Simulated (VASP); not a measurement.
# SnO (P4/nmm) in VASP: notebook

Runs on SnO. Level: PBEsol. Tasks: single point.

Program: VASP 6.6.1. These are calculated values, not measurements. Logs are shortened: lines on timing, memory, paths and dates and some standing lists are left out, and cuts for length are marked.

**1. The cell of the first run**

The structure is tetragonal, space group P4/nmm (No. 129). The conventional cell has a = 3.855 Å, b = 3.855 Å, c = 4.812 Å, α = 90.00°, β = 90.00°, γ = 90.00°. Sn (site symmetry 4mm) has 4 O at 2.25 Å within 3.0 Å. O (site symmetry -4m2) has 4 Sn at 2.25 Å and 4 O at 2.73 Å within 3.0 Å.

**2. Single point, PBEsol (17.88 Å³/atom)**

INCAR reads:

```
ALGO     = Normal         # electronic algorithm
EDIFF    = 1E-6           # SCF threshold, eV
ENCUT    = 520            # plane-wave cutoff, eV
GGA      = PS             # functional
ISIF     = 2              # what is computed and relaxed
ISMEAR   = 0              # smearing method
LASPH    = T              # aspherical terms in the spheres
LCHARG   = T              # write CHGCAR
LELF     = T              # ELF
LREAL    = F              # projectors in reciprocal space
LVHAR    = T            
LWAVE    = F              # write WAVECAR
NBANDS   = 28             # bands
NELM     = 100            # most SCF steps
PREC     = Accurate       # precision mode
SIGMA    = 0.15           # smearing width, eV
```

KPOINTS reads:

```
k-points
0
Gamma
  12 12 10
```

POSCAR reads:

```
SnO
1.0
    3.8546483362      0.0000000000      0.0000000000
    0.0000000000      3.8546483362      0.0000000000
    0.0000000000      0.0000000000      4.8123899509
Sn O
2 2
Direct
    0.0000000000      0.5000000000      0.2425296443
    0.5000000000      0.0000000000      0.7574703557
    0.0000000000      0.0000000000      0.0000000000
    0.5000000000      0.5000000000      0.0000000000
```

Potentials or basis: VASP PAW PBE potentials, release 64 (Sn_d, O).

Run with:

```bash
$ cat potpaw_PBE.64/Sn_d/POTCAR potpaw_PBE.64/O/POTCAR > POTCAR
$ mpirun -np 1 vasp_std > vasp.out
```

OUTCAR:

```text
EDIFF = 1E-6
   ENCUT = 520
   GGA = PS
   ISIF = 2
   ISMEAR = 0
   LASPH = T
   LREAL = F
   NELM = 100
   PREC = Accurate

 ion  position               nearest neighbor table
   1  0.000  0.500  0.243-   3 2.25   4 2.25   3 2.25   4 2.25   2 3.59   2 3.59   2 3.59   2 3.59
                             2 3.68   2 3.68   2 3.68   2 3.68
   2  0.500  0.000  0.757-   3 2.25   4 2.25   4 2.25   3 2.25   1 3.59   1 3.59   1 3.59   1 3.59
                             1 3.68   1 3.68   1 3.68   1 3.68
   3  0.000  0.000  0.000-   1 2.25   2 2.25   1 2.25   2 2.25
   4  0.500  0.500  0.000-   1 2.25   2 2.25   2 2.25   1 2.25

  LATTYP: Found a simple tetragonal cell.
 ALAT       =     3.8546483362
 C/A-ratio  =     1.2484640702

  Lattice vectors:

 A1 = (   3.8546483362,   0.0000000000,   0.0000000000)
 A2 = (   0.0000000000,   3.8546483362,   0.0000000000)
 A3 = (   0.0000000000,   0.0000000000,   4.8123899509)

Analysis of symmetry for initial positions (statically):
=====================================================================
 Subroutine PRICEL returns:
 Original cell was already a primitive cell.

 Routine SETGRP: Setting up the symmetry group for a
 simple tetragonal supercell.

 Subroutine GETGRP returns: Found 16 space group operations
 (whereof  8 operations were pure point group operations)
 out of a pool of 16 trial point group operations.

The static configuration has the point symmetry D_2d.
 The point group associated with its full space group is D_4h.

Analysis of symmetry for dynamics (positions and initial velocities):
=====================================================================
 Subroutine PRICEL returns:
 Original cell was already a primitive cell.

 Routine SETGRP: Setting up the symmetry group for a
 simple tetragonal supercell.

 Subroutine GETGRP returns: Found 16 space group operations
 (whereof  8 operations were pure point group operations)
 out of a pool of 16 trial point group operations.

The dynamic configuration has the point symmetry D_2d.
 The point group associated with its full space group is D_4h.

 Subroutine INISYM returns: Found 16 space group operations
 (whereof  8 operations are pure point group operations),
 and found     1 'primitive' translations

----------------------------------------------------------------------------------------

                                     Primitive cell

  volume of cell :      71.5040

  direct lattice vectors                    reciprocal lattice vectors
     3.854648336  0.000000000  0.000000000     0.259427038  0.000000000  0.000000000
     0.000000000  3.854648336  0.000000000     0.000000000  0.259427038  0.000000000
     0.000000000  0.000000000  4.812389951     0.000000000  0.000000000  0.207796960

  length of vectors
     3.854648336  3.854648336  4.812389951     0.259427038  0.259427038  0.207796960

  position of ions in fractional coordinates (direct lattice)
     0.000000000  0.500000000  0.242529644
     0.500000000  0.000000000  0.757470356
     0.000000000  0.000000000  0.000000000
     0.500000000  0.500000000  0.000000000

  ion indices of the primitive-cell ions
   primitive index   ion index
                 1           1
                 2           2
                 3           3
                 4           4

----------------------------------------------------------------------------------------

 KPOINTS: k-points

Automatic generation of k-mesh.
 Grid dimensions read from file:
 generate k-points for:   12   12   10

 Generating k-lattice:

  Cartesian coordinates                     Fractional coordinates (reciprocal lattice)
     0.021618920  0.000000000  0.000000000     0.083333333  0.000000000  0.000000000
     0.000000000  0.021618920  0.000000000     0.000000000  0.083333333  0.000000000
     0.000000000  0.000000000  0.020779696     0.000000000  0.000000000  0.100000000

  Length of vectors
     0.021618920  0.021618920  0.020779696

  Shift w.r.t. Gamma in fractional coordinates (k-lattice)
     0.000000000  0.000000000  0.000000000

 Subroutine IBZKPT returns following result:
 ===========================================

 Found    168 irreducible k-points:

 Following reciprocal coordinates:
            Coordinates               Weight
  0.000000  0.000000  0.000000      1.000000
  0.083333  0.000000  0.000000      4.000000
  0.166667  0.000000  0.000000      4.000000
  0.250000  0.000000  0.000000      4.000000
  0.333333  0.000000  0.000000      4.000000
  0.416667  0.000000  0.000000      4.000000
[... 16 lines left out ...]
  0.333333  0.333333  0.000000      4.000000
  0.416667  0.333333  0.000000      8.000000
 [... further k-points ...]
   k-points           NKPTS =    168   k-points in BZ     NKDIM =    168   number of bands    NBANDS=     28
   number of dos      NEDOS =    301   number of ions     NIONS =      4
   total plane-waves  NPLWV =  32400
   dimension x,y,z NGX =    30 NGY =   30 NGZ =   36
   dimension x,y,z NGXF=    60 NGYF=   60 NGZF=   72
   ions per type =               2   2
   NGX,Y,Z   is equivalent  to a cutoff of  12.94, 12.94, 12.44 a.u.
   NGXF,Y,Z  is equivalent  to a cutoff of  25.88, 25.88, 24.87 a.u.
 SYSTEM =  unknown system
   PREC   = accura    normal or accurate (medium, high low for compatibility)
   ISTART =      0    job   : 0-new  1-cont  2-samecut
   ICHARG =      2    charge: 1-file 2-atom 10-const
   ISPIN  =      1    spin polarized calculation?
   LNONCOLLINEAR =      F non collinear calculations
   LSORBIT =      F    spin-orbit coupling
   LASPH  =      T    aspherical Exc in radial PAW
   ENCUT  =  520.0 eV  38.22 Ry    6.18 a.u.   7.17  7.17  8.95*2*pi/ulx,y,z
   NELM   =    100;   NELMIN=  2; NELMDL= -5     # of ELM steps
   EDIFF  = 0.1E-05   stopping-criterion for ELM
   LREAL  =      F    real-space projection
   EDIFFG = 0.1E-04   stopping-criterion for IOM
   NSW    =      0    number of steps for IOM
   IBRION =     -1    ionic relax: 0-MD 1-quasi-New 2-CG
   NFREE  =      0    steps in history (QN), initial steepest desc. (CG)
   ISIF   =      2    stress and relaxation
   ISYM   =      2    0-nonsym 1-usesym 2-fastsym
   POTIM  = 0.5000    time-step for ionic-motion
   TEBEG  =    0.0;   TEEND  =   0.0 temperature during run
   PSTRESS=    0.0 pullay stress
   NELECT =      40.0000    total number of electrons
   NUPDOWN=      -1.0000    fix difference up-down
   EMIN   =  10.00;   EMAX   =-10.00  energy-range for DOS
   EFERMI =   0.00;   METHOD = LEGACY
   ISMEAR =     0;   SIGMA  =   0.15  broadening in eV -4-tet -1-fermi 0-gaus
   EFERMI_NEDOS =   21; number of points for ismear=-14 and -15
   IALGO  =     38    algorithm
   IMIX   =      4    mixing-type and parameters
     AMIX     =   0.40;   BMIX     =  1.00
     AMIX_MAG =   1.60;   BMIX_MAG =  1.00
  volume/ion in A,a.u.               =      17.88       120.63
  Fermi-wavevector in a.u.,A,eV,Ry     =   1.348915  2.549081 24.756791  1.819573
  Thomas-Fermi vector in A             =   2.476545
   LORBIT       =      0    0 simple, 1 ext, 2 COOP (PROOUT), +10 PAW based schemes
   GGA     = PS    functional components
   LHFCALC =     F    Hartree Fock is set to
   AEXX    =    0.0000 exact exchange contribution
   IVDW    =     0    specifies the selected vdW correction
   LEPSILON=     F    determine dielectric tensor
   LRPA    =     F    only Hartree local field effects (RPA)
 non-spin polarized calculation
 Gauss-broadening in eV      SIGMA  =   0.15
  energy-cutoff  :      520.00
  volume of cell :       71.50
 maximum number of plane-waves:      1952
 NGX is ok and might be reduce to    30

 number of electron      39.9999990 magnetization

 Free energy of the ion-electron system (eV)
  ---------------------------------------------------
  ext. energy  EPLUGINS =         0.00000000
  ---------------------------------------------------
  free energy    TOTEN  =       -24.19106552 eV

  energy without entropy =      -24.19002335  energy(sigma->0) =      -24.19054443

 E-fermi :   6.7510     XC(G=0): -10.4000

 val. band max:        6.6771743469   @ k =   0.5000   0.5000   0.0000
 cond. band min:       6.8355077759   @ k =   0.5000   0.5000   0.1000
 fundamental gap:      0.1583334290
 Fermi energy:         6.7510389233

 k-point     1 :       0.0000    0.0000    0.0000
  band No.  band energies     occupation
      1     -15.0771      2.00000
      2     -14.7078      2.00000
      3     -14.7078      2.00000
      4     -14.7000      2.00000
      5     -14.6687      2.00000
      6     -14.6611      2.00000
[... 20 lines left out ...]
     27      13.2775      0.00000
     28      13.6935      0.00000

 k-point     2 :       0.0833    0.0000    0.0000
  band No.  band energies     occupation
      1     -15.0732      2.00000
      2     -14.7066      2.00000
      3     -14.7060      2.00000
      4     -14.6987      2.00000
      5     -14.6691      2.00000
      6     -14.6587      2.00000
[... 20 lines left out ...]
     27      13.3988      0.00000
     28      14.2453      0.00000

 k-point     3 :       0.1667    0.0000    0.0000
  band No.  band energies     occupation
      1     -15.0622      2.00000
      2     -14.7078      2.00000
      3     -14.7029      2.00000
      4     -14.7009      2.00000
      5     -14.6698      2.00000
      6     -14.6648      2.00000
[... 20 lines left out ...]
     27      13.5329      0.00000
     28      15.4688      0.00000

 k-point     4 :       0.2500    0.0000    0.0000
  band No.  band energies     occupation
      1     -15.0449      2.00000
      2     -14.7647      2.00000
      3     -14.6967      2.00000
      4     -14.6932      2.00000
      5     -14.6706      2.00000
      6     -14.6702      2.00000
[... 578 lines left out ...]
     27      14.4057      0.00000
     28      14.4057      0.00000

 k-point    23 :       0.3333    0.3333    0.0000
  band No.  band energies     occupation
      1     -15.0236      2.00000
      2     -14.9466      2.00000
      3     -14.6815      2.00000
      4     -14.6787      2.00000
      5     -14.6733      2.00000
      6     -14.6596      2.00000
[... 20 lines left out ...]
     27      13.7126      0.00000
     28      14.7945      0.00000

 k-point    24 :       0.4167    0.3333    0.0000
  band No.  band energies     occupation
      1     -15.0183      2.00000
      2     -14.9803      2.00000
      3     -14.6808      2.00000
      4     -14.6779      2.00000
      5     -14.6689      2.00000
      6     -14.6563      2.00000
[... 20 lines left out ...]
     27      14.0400      0.00000
     28      14.4397      0.00000

 [... further k-points ...]

------------------------ aborting loop because EDIFF is reached ----------------------------------------

  FORCE on cell =-STRESS in cart. coord.  units (eV):
  Direction    XX          YY          ZZ          XY          YZ          ZX
  --------------------------------------------------------------------------------------
  -------------------------------------------------------------------------------------
  Total       -1.5779795     -1.5779795     -1.2290113      0.0000000      0.0000000      0.0000000
  in kB      -35.3575041    -35.3575041    -27.5382364      0.0000000      0.0000000      0.0000000
  external PRESSURE =     -32.7510815 kB  Pullay stress =       0.0000000 kB

 VOLUME and BASIS-vectors are now :
 -----------------------------------------------------------------------------
  energy-cutoff  :      520.00
  volume of cell :       71.50
      direct lattice vectors                 reciprocal lattice vectors
     3.854648336  0.000000000  0.000000000     0.259427038  0.000000000  0.000000000
     0.000000000  3.854648336  0.000000000     0.000000000  0.259427038  0.000000000
     0.000000000  0.000000000  4.812389951     0.000000000  0.000000000  0.207796960

 POSITION                                       TOTAL-FORCE (eV/Angst)
 -----------------------------------------------------------------------------------
      0.00000      1.92732      1.16715         0.000000     -0.000000     -0.417511
      1.92732      0.00000      3.64524        -0.000000     -0.000000      0.417511
      0.00000      0.00000      0.00000         0.000000     -0.000000      0.000000
      1.92732      1.92732      0.00000         0.000000      0.000000      0.000000
 -----------------------------------------------------------------------------------
    total drift:                                0.000000      0.000000     -0.000000

  FREE ENERGIE OF THE ION-ELECTRON SYSTEM (eV)
  ---------------------------------------------------
  free  energy   TOTEN  =       -24.1910655222 eV

  energy  without entropy=      -24.1900233465  energy(sigma->0) =      -24.19054443
```

Run time: 2.1 min. Hardware: 1 thread of Intel Xeon 6975P-C (Granite Rapids), shared host; peak memory 0.34 GiB.

Results:

* Free energy: -24.1911 eV
* Pressure: -3.3 GPa
* Largest force: 0.418 eV/Å
* Band gap on the k mesh: 0.04 eV (least direct gap 1.85 eV)

Forces in eV/Å, atoms in the order of the input:
```
Sn   0.000  0.000 -0.418
Sn   0.000  0.000  0.418
O    0.000  0.000  0.000
O    0.000  0.000  0.000
```

Stress tensor (GPa, compression positive):
```
-3.54  0.00  0.00
 0.00 -3.54  0.00
 0.00  0.00 -2.75
```

Levels at points of the mesh, in eV from the valence-band top:
| k point | band 16 | band 17 | band 18 | band 19 | band 20 | band 21 | band 22 | band 23 | band 24 | band 25 |
| --- | --- | --- | --- | --- | --- | --- | --- | --- | --- | --- |
| (0.00, 0.00, 0.00) | -5.95 | -3.22 | -2.92 | -2.92 | -0.01 | 2.06 | 4.54 | 4.55 | 4.55 | 5.73 |
| (0.50, 0.00, 0.00) | -4.70 | -4.56 | -4.56 | -2.57 | -2.57 | 3.20 | 3.20 | 5.76 | 5.76 | 5.99 |
| (0.50, 0.50, 0.00) | -4.81 | -2.27 | -2.27 | -1.81 | -1.81 | 0.04 | 0.04 | 4.46 | 4.46 | 7.28 |
| (0.00, 0.00, 0.50) | -3.30 | -3.10 | -2.93 | -2.93 | -1.99 | 1.64 | 2.85 | 2.85 | 3.55 | 8.05 |
| (0.50, 0.00, 0.50) | -5.20 | -4.51 | -4.51 | -1.60 | -1.60 | 2.63 | 2.63 | 5.26 | 5.26 | 6.62 |
| (0.50, 0.50, 0.50) | -5.32 | -2.66 | -2.66 | -2.27 | -2.27 | 2.37 | 2.37 | 4.08 | 4.08 | 5.52 |

Caveat: the cell stands under tension; semilocal functionals underestimate gaps, and a narrow one can read as zero; the PAW data sets were made with another functional, which shifts forces and pressure a little; spin-orbit coupling is left out, which moves the levels of the heavy elements. A k mesh can miss the band edges.

**3. Single point, PBEsol (18.56 Å³/atom)**

This run uses another cell than the first one, of 18.56 Å³/atom.

INCAR reads:

```
SYSTEM = SnO
ALGO = Normal
EDIFF = 1E-6
ENCUT = 520
GGA = PS
ISIF = 2
ISMEAR = 0
LASPH = .True.
LCHARG = .False.
LREAL = .False.
LWAVE = .False.
NBANDS = 28
NELM = 80
PREC = Accurate
SIGMA = 0.15
```

KPOINTS reads:

```
k-points
0
Gamma
  12 12 10
  0 0 0
```

POSCAR reads:

```
SnO
1.0
    3.8253816088      0.0000000000      0.0000000000
    0.0000000000      3.8253816088      0.0000000000
    0.0000000000      0.0000000000      5.0743687040
Sn O
2 2
Direct
    0.0000000000      0.5000000000      0.2425296443
    0.5000000000      0.0000000000      0.7574703557
    0.0000000000      0.0000000000      0.0000000000
    0.5000000000      0.5000000000      0.0000000000
```

Potentials or basis: VASP PAW PBE potentials, release 64 (Sn_d, O).

Run with:

```bash
$ cat potpaw_PBE.64/Sn_d/POTCAR potpaw_PBE.64/O/POTCAR > POTCAR
$ mpirun -np 1 vasp_std > vasp.out
```

It took 1.9 min on 1 thread of Intel Xeon 6975P-C (Granite Rapids), shared host; peak memory 0.38 GiB.

The run converged. Its results:

- Free energy: -24.0941 eV
- Pressure: -5.6 GPa
- Largest force: 1.233 eV/Å
- Band gap on the k mesh: zero (bands 20 and 21 overlap by 0.07 eV)

Forces on the atoms (eV/Å):
```
Sn   0.000  0.000 -1.233
Sn   0.000  0.000  1.233
O    0.000  0.000  0.000
O    0.000  0.000  0.000
```

Stress tensor (GPa, compression positive):
```
-4.42  0.00  0.00
 0.00 -4.42  0.00
 0.00  0.00 -7.84
```

Levels at points of the mesh, in eV from the Fermi level:
```csv
k point,band 16,band 17,band 18,band 19,band 20,band 21,band 22,band 23,band 24,band 25
"(0.00, 0.00, 0.00)",-5.73,-3.22,-2.68,-2.68,-0.03,1.94,4.20,4.42,4.42,5.29
"(0.50, 0.00, 0.00)",-4.73,-4.33,-4.33,-2.75,-2.75,2.77,2.77,5.60,5.60,5.81
"(0.50, 0.50, 0.00)",-4.86,-2.09,-2.09,-2.06,-2.06,-0.11,-0.11,4.03,4.03,6.49
"(0.00, 0.00, 0.50)",-3.56,-3.27,-2.70,-2.70,-2.39,1.90,2.85,2.85,3.72,7.42
"(0.50, 0.00, 0.50)",-5.07,-4.30,-4.30,-1.82,-1.82,2.18,2.18,5.21,5.21,6.37
"(0.50, 0.50, 0.50)",-5.28,-2.75,-2.75,-2.06,-2.06,2.07,2.07,3.50,3.50,5.37
```

Caveat: the cell stands under tension; semilocal functionals underestimate gaps, and a narrow one can read as zero; the PAW data sets were made with another functional, which shifts forces and pressure a little; spin-orbit coupling is left out, which moves the levels of the heavy elements.

The gap in the log of VASP goes by the Fermi energy; the results here count the filled bands.